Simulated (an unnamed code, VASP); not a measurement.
# Ru2Rh: VASP beside the unnamed code

```
CELL_PARAMETERS angstrom
2.72414 0.00000 0.00000
-1.36207 2.35917 0.00000
0.00000 0.00000 12.94428
ATOMIC_POSITIONS crystal
Ru 0.33333 0.66667 0.58064
Ru 0.66667 0.33333 0.08064
Ru 0.33333 0.66667 0.91936
Ru 0.66667 0.33333 0.41936
Rh 0.33333 0.66667 0.25000
Rh 0.66667 0.33333 0.75000
```

Change from the starting cell: species swapped into the WS2 type (P6_3/mmc, No. 194).

Alike in both runs: functional PBE; k mesh 18 × 18 × 4; occupations gaussian, width 0.1 eV; no spin polarisation.

The unnamed code relaxed the structure, and its values are those at the end. VASP's run is a single point on that final structure, the one shown.

```csv
,VASP,unnamed code
version,VASP 6.6.1,unnamed code
potentials or method,"VASP PAW PBE potentials, release 64 (Ru_pv, Rh_pv)","scalar-relativistic, plane waves, PAW"
plane-wave cutoff (eV),520,420
valence electrons in the cell,86,98
```

```csv
,VASP,unnamed code,unnamed code less VASP
gap on the k mesh at the Fermi level (eV),none,none,-
pressure (GPa),0.0,0.0,-0.01
```

A gap of «none» marks a metal or a gap that the smearing closes. With one functional, cell and mesh, what is left measures potentials, basis and numerics. VASP's potentials hold 86 valence electrons a cell and the unnamed code's 98, so a difference there can come from the potentials and not from the codes.

Time and hardware:

|  | VASP | unnamed code |
| --- | --- | --- |
| wall time | not given | 5.4 min |
| run on | 1 core | 1 thread |
| processor | AMD EPYC 7R13 (Zen 3) | AMD EPYC (Zen 3) |
| launch command | `mpirun -np 1 vasp_std > vasp.out` | `dft run input.yaml --threads 1 --pin off --max-ram 2560MiB --backend cpu --events-out ev --progress --plain --runs-dir out` |

Each time is that of a single run on a host shared with other jobs, which can slow it. The unnamed code's time covers its whole relaxation, of 6 steps. The unnamed code was a development build.
